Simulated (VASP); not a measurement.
Input of a VASP 6.6.1 run:

INCAR

```
ALGO     = Normal         # electronic algorithm
DIPOL    = 0.5 0.5 0.358
EDIFF    = 1E-6           # SCF threshold, eV
ENCUT    = 400            # plane-wave cutoff, eV
GGA      = PE             # functional
GGA_COMPAT= F            
IDIPOL   = 3            
ISIF     = 2              # what is computed and relaxed
ISMEAR   = 0              # smearing method
IVDW     = 12             # dispersion correction
LASPH    = T              # aspherical terms in the spheres
LCHARG   = F              # write CHGCAR
LDIPOL   = T            
LREAL    = F              # projectors in reciprocal space
LWAVE    = F              # write WAVECAR
NBANDS   = 26             # bands
NELM     = 120            # most SCF steps
NELMDL   = -8           
PREC     = Accurate       # precision mode
SIGMA    = 0.05           # smearing width, eV
```

The input KPOINTS:

```
k-points
0
Gamma
  6 6 1
```

The input POSCAR:

```
GaSb
1.0
    4.3491655207      0.0000000000      0.0000000000
   -2.1745827604      3.7664878262      0.0000000000
    0.0000000000      0.0000000000     18.9102906451
Ga Sb
2 2
Direct
    0.3333333333      0.6666666667      0.2847523940
    0.6666666667      0.3333333333      0.4740108399
    0.6666666667      0.3333333333      0.2379656709
    0.3333333333      0.6666666667      0.4344145428
```

Potentials or basis: VASP PAW PBE potentials, release 64 (Ga_d, Sb).

Launch:

```sh
$ cat potpaw_PBE.64/Ga_d/POTCAR potpaw_PBE.64/Sb/POTCAR > POTCAR
$ mpirun -np 1 vasp_std > vasp.out
```

Problem. Predict the band gap on the k mesh.

Solution. Zero (bands 18 and 19 overlap by 0.08 eV).

Problem. What does it give for the dispersion energy per atom?

Solution. -0.219 eV.

Problem. What does it give for the largest force?

Solution. 0.017 eV/Å.

Forces on the atoms (eV/Å):
```
Ga   0.000  0.000  0.011
Ga   0.000  0.000  0.017
Sb   0.000  0.000 -0.014
Sb   0.000  0.000 -0.014
```

Caveat: spin-orbit coupling is left out, which moves the levels of the heavy elements.

Time and hardware: the PBE+D3(BJ) single point behind this (4 atoms in its input) took 58 s on one MPI rank of Intel Xeon 8481C. The host was shared, so the time is rough.
